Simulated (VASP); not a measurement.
# B16HN15 (a cell with a defect) in VASP: single point with PBE

Aim: the single point of B16HN15 (a cell with a defect) with PBE.

All numbers are computed with VASP 6.6.1; they aren't measurements. Logs are shortened: lines on timing, memory, paths and dates and some standing lists are left out, and cuts for length are marked.

## (1) The cell of the first run

The cell holds a defect, 32 atoms: a = 6.277 Å, b = 6.277 Å, c = 6.277 Å, α = 109.47°, β = 109.47°, γ = 109.47°.

## (2) Single point, PBE, collinear spin

INCAR reads:

```
ALGO = Normal ; EDIFF = 1E-6
ENCUT = 520 ; GGA = PE
GGA_COMPAT = F ; ISIF = 2
ISMEAR = -1 ; ISPIN = 2
LASPH = T ; LCHARG = F
LORBIT = 11 ; LREAL = Auto
LWAVE = F ; MAGMOM = 0.01 0 0 0.01 0.01 0.06 0.01 0.01 0.06 0.06 0 0 0.01 0 0.06 0 0.01 0.01 0.01 0.01 0.01 0 0 0.01 0 0 0.01 0 0 0.01 0.01 0.05
NBANDS = 88 ; NELECT = 123.0
NELM = 200 ; NUPDOWN = 1.0
PREC = Accurate ; SIGMA = 0.01
```

KPOINTS reads:

```
Automatic mesh
0
Gamma
  1 1 1
  0.25 0.25 0.25
```

POSCAR reads:

```
B16HN15
1.0
   -3.6241103844      3.6241103844     -3.6241103844
    3.6241103844      3.6241103844      3.6241103844
    3.6241103844     -3.6241103844     -3.6241103844
B N H
16 15 1
Direct
   -0.0002383638      0.0025785530     -0.0007701402
   -0.0034190639      0.2516744130      0.7495236451
   -0.0034067245      0.5006815229      0.5005211132
   -0.0002480418      0.7503737550      0.2514159764
    0.2472315889     -0.0021461331      0.7433019003
    0.2166536757      0.2445954871      0.4934506393
    0.2472256867      0.4944530129      0.2466923324
    0.2519492801      0.7503794495     -0.0007737518
    0.4939733347     -0.0327176607      0.4934396685
    0.4939835683      0.2446003753      0.2161195709
    0.5010516247      0.5006828204     -0.0039447705
    0.5010487128      0.7472091569      0.7495258712
    0.7438290803     -0.0021525481      0.2466904480
    0.7500633945      0.2516743013     -0.0039478440
    0.7712499885      0.5218803337      0.7707212431
    0.7500615293      0.7472181484      0.5005209625
   -0.0027168814     -0.0010627270      0.2477844527
   -0.0009405594      0.2503949851     -0.0014741222
    0.0052323201      0.5038999311      0.7527428126
   -0.0009396252      0.7496830630      0.4992461590
    0.2483186983     -0.0010595459     -0.0032402785
    0.2500793594      0.2486721215      0.7455165127
    0.2500820936      0.4966605345      0.4975195527
    0.2483103420      0.7478962483      0.2477810786
    0.4980477614      0.0006975131      0.7455110090
    0.4980523574      0.4966645064      0.2495553985
    0.4997710712      0.7496785082     -0.0014743027
    0.7460393719      0.0007017631      0.4975153199
    0.7460462359      0.2486724511      0.2495466151
    0.7532737148      0.5038961305      0.0047039904
    0.7532807050      0.7558655253      0.7527495005
    0.5751205195      0.3257714932      0.5745908653
```

Potentials or basis: VASP PAW PBE potentials, release 64 (B, N, H).

The run is started by

```sh
cat potpaw_PBE.64/B/POTCAR potpaw_PBE.64/N/POTCAR potpaw_PBE.64/H/POTCAR > POTCAR
mpirun -np 1 vasp_std > vasp.out
```

OUTCAR:

```text
EDIFF = 1E-6
   ENCUT = 520
   GGA = PE
   ISIF = 2
   ISMEAR = -1
   ISPIN = 2
   LASPH = T
   LORBIT = 11
   LREAL = Auto
   NELECT = 123.0
   NELM = 200
   NUPDOWN = 1.0
   PREC = Accurate

 ion  position               nearest neighbor table
   1  1.000  0.003  0.999-  31 1.55  18 1.56  21 1.57  17 1.57
   2  0.997  0.252  0.750-  19 1.56  18 1.56  28 1.58  22 1.61
   3  0.997  0.501  0.501-  19 1.56  20 1.56  29 1.58  23 1.61
   4  1.000  0.750  0.251-  30 1.55  20 1.56  24 1.57  17 1.57
   5  0.247  0.998  0.743-  20 1.55  22 1.56  25 1.56  21 1.59
   6  0.217  0.245  0.493-  17 1.50  22 1.52  23 1.52
   7  0.247  0.494  0.247-  18 1.55  26 1.56  23 1.56  24 1.59
   8  0.252  0.750  0.999-  19 1.55  27 1.56  21 1.57  24 1.57
   9  0.494  0.967  0.493-  24 1.50  28 1.52  25 1.52
  10  0.494  0.245  0.216-  21 1.50  29 1.52  26 1.52
  11  0.501  0.501  0.996-  30 1.56  27 1.56  22 1.58  26 1.61
  12  0.501  0.747  0.750-  31 1.56  27 1.56  23 1.58  25 1.61
  13  0.744  0.998  0.247-  27 1.55  29 1.56  28 1.56  17 1.59
  14  0.750  0.252  0.996-  30 1.56  18 1.56  25 1.58  29 1.61
  15  0.771  0.522  0.771-  32 1.23  31 1.55  19 1.55  30 1.55
  16  0.750  0.747  0.501-  31 1.56  20 1.56  26 1.58  28 1.61
[... 13 lines left out ...]
  30  0.753  0.504  0.005-  15 1.55   4 1.55  14 1.56  11 1.56
  31  0.753  0.756  0.753-  15 1.55   1 1.55  12 1.56  16 1.56
  32  0.575  0.326  0.575-  15 1.23

  LATTYP: Found a body centered cubic cell.
 ALAT       =     7.2482207688

  Lattice vectors:

 A1 = (  -3.6241103844,   3.6241103844,  -3.6241103844)
 A2 = (   3.6241103844,   3.6241103844,   3.6241103844)
 A3 = (   3.6241103844,  -3.6241103844,  -3.6241103844)

Analysis of symmetry for initial positions (statically):
=====================================================================
 Subroutine PRICEL returns:
 Original cell was already a primitive cell.

 Routine SETGRP: Setting up the symmetry group for a
 body centered cubic supercell.

 Subroutine GETGRP returns: Found  1 space group operations
 (whereof  1 operations were pure point group operations)
 out of a pool of 48 trial point group operations.

The static configuration has the point symmetry C_1 .

Analysis of symmetry for dynamics (positions and initial velocities):
=====================================================================
 Subroutine PRICEL returns:
 Original cell was already a primitive cell.

 Routine SETGRP: Setting up the symmetry group for a
 body centered cubic supercell.

 Subroutine GETGRP returns: Found  1 space group operations
 (whereof  1 operations were pure point group operations)
 out of a pool of 48 trial point group operations.

The dynamic configuration has the point symmetry C_1 .

Analysis of structural, dynamic, and magnetic symmetry:
=====================================================================
 Subroutine PRICEL returns:
 Original cell was already a primitive cell.

 Routine SETGRP: Setting up the symmetry group for a
 body centered cubic supercell.

 Subroutine GETGRP returns: Found  1 space group operations
 (whereof  1 operations were pure point group operations)
 out of a pool of 48 trial point group operations.

The overall configuration has the point symmetry C_1 .

 Subroutine INISYM returns: Found  1 space group operations
 (whereof  1 operations are pure point group operations),
 and found     1 'primitive' translations

----------------------------------------------------------------------------------------

                                     Primitive cell

  volume of cell :     190.3988

  direct lattice vectors                    reciprocal lattice vectors
    -3.624110384  3.624110384 -3.624110384     0.000000000  0.137964893 -0.137964893
     3.624110384  3.624110384  3.624110384     0.137964893  0.137964893  0.000000000
     3.624110384 -3.624110384 -3.624110384     0.137964893  0.000000000 -0.137964893

  length of vectors
     6.277143318  6.277143318  6.277143318     0.195111822  0.195111822  0.195111822

  position of ions in fractional coordinates (direct lattice)
     0.999761636  0.002578553  0.999229860
     0.996580936  0.251674413  0.749523645
     0.996593275  0.500681523  0.500521113
     0.999751958  0.750373755  0.251415976
     0.247231589  0.997853867  0.743301900
     0.216653676  0.244595487  0.493450639
[... 24 lines left out ...]
     0.753280705  0.755865525  0.752749501
     0.575120519  0.325771493  0.574590865

  ion indices of the primitive-cell ions
   primitive index   ion index
                 1           1
                 2           2
                 3           3
                 4           4
                 5           5
                 6           6
[... 24 lines left out ...]
                31          31
                32          32

----------------------------------------------------------------------------------------

 KPOINTS: Automatic mesh

Automatic generation of k-mesh.
 Grid dimensions read from file:
 generate k-points for:    1    1    1

 Generating k-lattice:

  Cartesian coordinates                     Fractional coordinates (reciprocal lattice)
     0.000000000  0.137964893 -0.137964893     1.000000000  0.000000000  0.000000000
     0.137964893  0.137964893  0.000000000     0.000000000  1.000000000  0.000000000
     0.137964893  0.000000000 -0.137964893     0.000000000  0.000000000  1.000000000

  Length of vectors
     0.195111822  0.195111822  0.195111822

  Shift w.r.t. Gamma in fractional coordinates (k-lattice)
     0.250000000  0.250000000  0.250000000

 Subroutine IBZKPT returns following result:
 ===========================================

 Found      1 irreducible k-points:

 Following reciprocal coordinates:
            Coordinates               Weight
  0.250000  0.250000  0.250000      2.000000
   k-points           NKPTS =      1   k-points in BZ     NKDIM =      1   number of bands    NBANDS=     88
   number of dos      NEDOS =    301   number of ions     NIONS =     32
   total plane-waves  NPLWV = 110592
   dimension x,y,z NGX =    48 NGY =   48 NGZ =   48
   dimension x,y,z NGXF=    96 NGYF=   96 NGZF=   96
   ions per type =              16  15   1
   NGX,Y,Z   is equivalent  to a cutoff of  12.71, 12.71, 12.71 a.u.
   NGXF,Y,Z  is equivalent  to a cutoff of  25.42, 25.42, 25.42 a.u.
 SYSTEM =  unknown system
   PREC   = accura    normal or accurate (medium, high low for compatibility)
   ISTART =      0    job   : 0-new  1-cont  2-samecut
   ICHARG =      2    charge: 1-file 2-atom 10-const
   ISPIN  =      2    spin polarized calculation?
   LNONCOLLINEAR =      F non collinear calculations
   LSORBIT =      F    spin-orbit coupling
   LASPH  =      T    aspherical Exc in radial PAW
   ENCUT  =  520.0 eV  38.22 Ry    6.18 a.u.  11.67 11.67 11.67*2*pi/ulx,y,z
   NELM   =    200;   NELMIN=  2; NELMDL= -5     # of ELM steps
   EDIFF  = 0.1E-05   stopping-criterion for ELM
   LREAL  =      T    real-space projection
   EDIFFG = 0.1E-04   stopping-criterion for IOM
   NSW    =      0    number of steps for IOM
[... 5 lines left out ...]
   TEBEG  =    0.0;   TEEND  =   0.0 temperature during run
   PSTRESS=    0.0 pullay stress
   NELECT =     123.0000    total number of electrons
   NUPDOWN=       1.0000    fix difference up-down
   EMIN   =  10.00;   EMAX   =-10.00  energy-range for DOS
   EFERMI =   0.00;   METHOD = LEGACY
   ISMEAR =    -1;   SIGMA  =   0.01  broadening in eV -4-tet -1-fermi 0-gaus
   EFERMI_NEDOS =   21; number of points for ismear=-14 and -15
   IALGO  =     38    algorithm
   IMIX   =      4    mixing-type and parameters
     AMIX     =   0.40;   BMIX     =  1.00
     AMIX_MAG =   1.60;   BMIX_MAG =  1.00
  volume/ion in A,a.u.               =       5.95        40.15
  Fermi-wavevector in a.u.,A,eV,Ry     =   1.415213  2.674365 27.250124  2.002828
  Thomas-Fermi vector in A             =   2.536675
   LORBIT       =     11    0 simple, 1 ext, 2 COOP (PROOUT), +10 PAW based schemes
   GGA     = PE    functional components
   LHFCALC =     F    Hartree Fock is set to
   AEXX    =    0.0000 exact exchange contribution
   IVDW    =     0    specifies the selected vdW correction
   LEPSILON=     F    determine dielectric tensor
   LRPA    =     F    only Hartree local field effects (RPA)
 spin polarized calculation
  energy-cutoff  :      520.00
  volume of cell :      190.40
 maximum number of plane-waves:      5072
 NGX is ok and might be reduce to    48

 number of electron     123.0000012 magnetization       0.9999995

 Free energy of the ion-electron system (eV)
  ---------------------------------------------------
  ext. energy  EPLUGINS =         0.00000000
  ---------------------------------------------------
  free energy    TOTEN  =      -275.85529073 eV

  energy without entropy =     -275.85529073  energy(sigma->0) =     -275.85529073

 E-fermi :   6.1364     XC(G=0): -12.5905

 val. band max:        9.9144935304   @ k =   0.2500   0.2500   0.2500
 cond. band min:      10.7355397575   @ k =   0.2500   0.2500   0.2500
 fundamental gap:      0.8210462272
 Fermi energy:        10.2120145317

 spin component 1

 k-point     1 :       0.2500    0.2500    0.2500
  band No.  band energies     occupation
      1     -11.7551      1.00000
      2     -11.7550      1.00000
      3     -11.7248      1.00000
      4     -11.2138      1.00000
      5      -8.7205      1.00000
      6      -8.7204      1.00000
[... 65 lines left out ...]
     72      14.9829      0.00000
     73      14.9830      0.00000
 Fermi energy:         6.1364072091

 spin component 2

 k-point     1 :       0.2500    0.2500    0.2500
  band No.  band energies     occupation
      1     -11.7368      1.00000
      2     -11.7368      1.00000
      3     -11.6980      1.00000
      4     -11.1726      1.00000
      5      -8.6977      1.00000
      6      -8.6977      1.00000
[... 65 lines left out ...]
     72      15.0891      0.00000
     73      15.0892      0.00000
 [bands above 73 left out]

------------------------ aborting loop because EDIFF is reached ----------------------------------------

  FORCE on cell =-STRESS in cart. coord.  units (eV):
  Direction    XX          YY          ZZ          XY          YZ          ZX
  --------------------------------------------------------------------------------------
  -------------------------------------------------------------------------------------
  Total       -6.3985177     -6.3985105     -6.4026153      3.4773780     -3.4764239     -3.4759781
  in kB      -53.8425620    -53.8425011    -53.8770424     29.2616119    -29.2535831    -29.2498320
  external PRESSURE =     -53.8540352 kB  Pullay stress =       0.0000000 kB

 VOLUME and BASIS-vectors are now :
 -----------------------------------------------------------------------------
  energy-cutoff  :      520.00
  volume of cell :      190.40
      direct lattice vectors                 reciprocal lattice vectors
    -3.624110384  3.624110384 -3.624110384     0.000000000  0.137964893 -0.137964893
     3.624110384  3.624110384  3.624110384     0.137964893  0.137964893  0.000000000
     3.624110384 -3.624110384 -3.624110384     0.137964893  0.000000000 -0.137964893

 POSITION                                       TOTAL-FORCE (eV/Angst)
 -----------------------------------------------------------------------------------
      0.00742      0.01127     -7.23522         0.001203      0.001172     -0.014062
      0.01673      1.80746     -5.41598        -0.008619      0.004115     -0.005201
      0.01670      3.61235     -3.61118        -0.008439      0.003763     -0.003027
      0.00739      5.43149     -1.81493         0.000436      0.015417     -0.001633
      5.41415      1.81852      0.02653         0.008022     -0.007522     -0.008281
      1.88958     -0.11670     -1.68706        -0.034726      0.008503     -0.009031
[... 24 lines left out ...]
      2.73741      2.74127     -2.71868        -0.000876     -0.000587      0.008862
      1.17871      1.18255     -2.98605        -0.001335     -0.001280      0.001266
 -----------------------------------------------------------------------------------
    total drift:                                0.003916      0.001145     -0.013541

  FREE ENERGIE OF THE ION-ELECTRON SYSTEM (eV)
  ---------------------------------------------------
  free  energy   TOTEN  =      -275.8552907344 eV

  energy  without entropy=     -275.8552907344  energy(sigma->0) =     -275.85529073

 total charge

# of ion       s       p       d       tot
------------------------------------------
    1        0.670   1.353   0.000   2.023
    2        0.665   1.322   0.000   1.987
    3        0.665   1.322   0.000   1.987
    4        0.670   1.353   0.000   2.023
    5        0.671   1.345   0.000   2.016
    6        0.697   1.304   0.000   2.002
[... 24 lines left out ...]
   31        1.210   2.770   0.000   3.979
   32        0.615   0.033   0.000   0.648
--------------------------------------------------
tot         29.561  62.773   0.000  92.334

 magnetization (x)

# of ion       s       p       d       tot
------------------------------------------
    1        0.001   0.008   0.000   0.009
    2        0.001   0.002   0.000   0.004
    3        0.001   0.002   0.000   0.004
    4        0.001   0.008   0.000   0.009
    5        0.003   0.006   0.000   0.009
    6        0.013   0.085   0.000   0.099
[... 24 lines left out ...]
   31        0.001   0.009   0.000   0.010
   32        0.037   0.019   0.000   0.056
--------------------------------------------------
tot          0.127   0.528   0.000   0.655
```

Run time: 4.6 min. Hardware: 1 thread of Intel Xeon 8481C, shared host; peak memory 0.4 GiB.

What came out:

- Free energy: -275.8553 eV
- Largest force: 0.037 eV/Å
- Net moment: 1.00 μB per cell
- Site moments: B +0.01, +0.00, +0.10, +0.17 (each value once); N +0.01, -0.00 (each value once); H +0.06 μB
- Valence electrons inside the program's atomic spheres: B 2.02, 1.99, 2.00, 2.11 (each value once); N 3.97, 3.98, 3.96 (each value once); H 0.65

Forces in eV/Å, atoms in the order of the input:
```
B    0.001  0.001 -0.014
B   -0.009  0.004 -0.005
B   -0.008  0.004 -0.003
B    0.000  0.015 -0.002
B    0.008 -0.008 -0.008
B   -0.035  0.009 -0.009
B    0.009  0.008  0.006
B    0.014  0.000 -0.001
B    0.009  0.008  0.035
B    0.008 -0.035 -0.009
B    0.004 -0.010 -0.004
B    0.003  0.004  0.007
B   -0.006  0.008 -0.009
B    0.005 -0.010 -0.004
B    0.014  0.013 -0.015
B    0.003  0.002  0.007
N    0.007 -0.019  0.018
N   -0.003 -0.002  0.007
N   -0.009 -0.001  0.001
N   -0.003 -0.007  0.004
N   -0.019  0.007  0.019
N    0.017 -0.003 -0.003
N    0.017  0.004  0.005
N   -0.018 -0.018 -0.006
N    0.005 -0.003 -0.016
N    0.004  0.017  0.005
N   -0.007 -0.002  0.003
N   -0.004  0.005 -0.017
N   -0.004  0.017 -0.003
N   -0.001 -0.007  0.001
N   -0.001 -0.001  0.009
H   -0.001 -0.001  0.001
```

Caveat: the k points lie up to 1.23 Å⁻¹ apart, too coarse for converged energies, forces and pressures; the cell carries a net charge on a neutralising background, which shifts energy and pressure; the cell is charged against a uniform background, so pressure and absolute levels hang on convention; the total moment is fixed, so each spin has its own Fermi level and the state may be an excited one.
